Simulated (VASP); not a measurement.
Wanted: the native input for a VASP 6.6.1 run.

```yaml
Task: single point
Functional: RPBE
Potentials_or_basis: VASP PAW PBE potentials, release 64 (As, Al)
Cutoff: 500 eV
k_mesh: 8 × 8 × 8
Occupations: fermi-dirac, width 0.05 eV
Spin: no spin polarisation
Dipole_correction: no
Further_INCAR_settings: ALGO = Normal; EDIFF = 1e-06; NBANDS = 11
```

The structure of AlAs lies in POSCAR:

```
AlAs
1.0
    0.0000000000      2.8859121326      2.8859121326
    2.8859121326      0.0000000000      2.8859121326
    2.8859121326      2.8859121326      0.0000000000
As Al
1 1
Direct
    0.7500000000      0.7500000000      0.7500000000
    0.0000000000      0.0000000000      0.0000000000
```

The input as run:

INCAR

```
SYSTEM = AlAs
ALGO     = Normal         ! electronic algorithm
EDIFF    = 1E-6           ! SCF threshold, eV
ENCUT    = 500            ! plane-wave cutoff, eV
GGA      = RP             ! functional
GGA_COMPAT= .FALSE.      
ISIF     = 2              ! what is computed and relaxed
ISMEAR   = -1             ! smearing method
LASPH    = .TRUE.         ! aspherical terms in the spheres
LCHARG   = .TRUE.         ! write CHGCAR
LELF     = .TRUE.         ! ELF
LREAL    = .FALSE.        ! projectors in reciprocal space
LVHAR    = .TRUE.       
LWAVE    = .FALSE.        ! write WAVECAR
NBANDS   = 11             ! bands
NELM     = 120            ! most SCF steps
PREC     = Accurate       ! precision mode
SIGMA    = 0.05           ! smearing width, eV
```

KPOINTS

```
k-points
0
G
  8 8 8
  0 0 0
```

Potentials or basis: VASP PAW PBE potentials, release 64 (As, Al).

Command:

```sh
$ cat potpaw_PBE.64/As/POTCAR potpaw_PBE.64/Al/POTCAR > POTCAR
$ mpirun -np 1 vasp_std > vasp.out
```

It gave:

```yaml
Pressure: 0.0 GPa
Band_gap_on_the_k_mesh: 1.62 eV (least direct gap 1.74 eV)
```

Caveat: the PAW data sets were made with another functional, which shifts forces and pressure a little.

Wall time 33 s on 1 thread of Intel Xeon 8259CL, with other jobs on the host, peak memory 0.17 GiB.
